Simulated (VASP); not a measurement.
A run of VASP 6.6.1 is set up as follows.

INCAR

```
SYSTEM = Ge
ALGO = Normal
EDIFF = 1E-6
ENCUT = 500
GGA = PS
GGA_COMPAT = .FALSE.
ISIF = 2
ISMEAR = 0
LASPH = .TRUE.
LCHARG = .FALSE.
LREAL = .FALSE.
LWAVE = .FALSE.
NBANDS = 36
NELM = 120
PREC = Accurate
SIGMA = 0.1
```

KPOINTS

```
k-points
0
G
  9 9 5
  0 0 0
```

POSCAR

```
Ge
1.0
    3.9997550617     -0.0000028883      0.0000000000
   -1.9998750295      3.4638909365      0.0000000000
    0.0000000000      0.0000000000      6.5885887219
Ge
4
Direct
    0.6666666667      0.3333333333      0.0627065960
    0.3333333333      0.6666666667      0.5627065960
    0.6666666667      0.3333333333      0.4372934040
    0.3333333333      0.6666666667      0.9372934040
```

Potentials or basis: VASP PAW PBE potentials, release 64 (Ge_d).

Command:

```sh
$ cat potpaw_PBE.64/Ge_d/POTCAR > POTCAR
$ mpirun -np 1 vasp_std > vasp.out
```

(1) What does it give for the pressure?

(2) What does it give for the band gap on the k mesh?

(3) Estimate the largest force.

## Answers

(1) -0.2 GPa.

(2) zero (filled and empty bands overlap).

(3) 0.007 eV/Å.

Caveat: semilocal functionals underestimate gaps, and a narrow one can read as zero; the PAW data sets were made with another functional, which shifts forces and pressure a little.

Run time: the PBEsol single point behind this (4 atoms in its input) took 96 s on one MPI rank of Intel Xeon (Emerald Rapids). The host was shared with other jobs, which can slow a run.
